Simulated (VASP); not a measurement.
A run of VASP 6.6.1 is set up as follows.

The input INCAR:

```
SYSTEM = Ir
PREC = Accurate ; ENCUT = 400
EDIFF = 1E-8 ; ISMEAR = -1
SIGMA = 0.05 ; LREAL = .FALSE.
LASPH = .TRUE. ; NELM = 120
ALGO = Normal ; ISIF = 2
LWAVE = .FALSE. ; LCHARG = .FALSE.
GGA = PS ; LEFG = .TRUE.
NBANDS = 10 ; GGA_COMPAT = .FALSE.
```

KPOINTS

```
Automatic mesh
0
G
  18 18 18
  0 0 0
```

The input POSCAR:

```
Ir
1.0
    0.0000000000      1.9580940000      1.9197000000
    1.9580940000      0.0000000000      1.9197000000
    1.9580940000      1.9580940000      0.0000000000
Ir
1
Direct
    0.0000000000      0.0000000000      0.0000000000
```

Potentials or basis: VASP PAW PBE potentials, release 64 (Ir).

Launch:

```sh
$ cat potpaw_PBE.64/Ir/POTCAR > POTCAR
$ mpirun -np 1 vasp_std > vasp.out
```

(1) What does it give for the band gap on the k mesh?

(2) What does it give for the pressure?

## Answers

(1) zero (an odd number of electrons rules out a gap without spin polarisation).

(2) -15.2 GPa.

Caveat: the cell differs from its parent crystal (equal xx and yy strain of +2 %); the stress differs along the axes, from -17 to -11 GPa; without QUAD_EFG the Cq values of the log hold for a quadrupole moment of 1 mb, not for the nuclei; the PAW data sets were made with another functional, which shifts forces and pressure a little; spin-orbit coupling is left out, which moves the levels of the heavy elements.

Run time: the VASP run behind this took 38 s (wall time) on one MPI rank of Intel Xeon 8481C. The host was shared, so the time is rough.
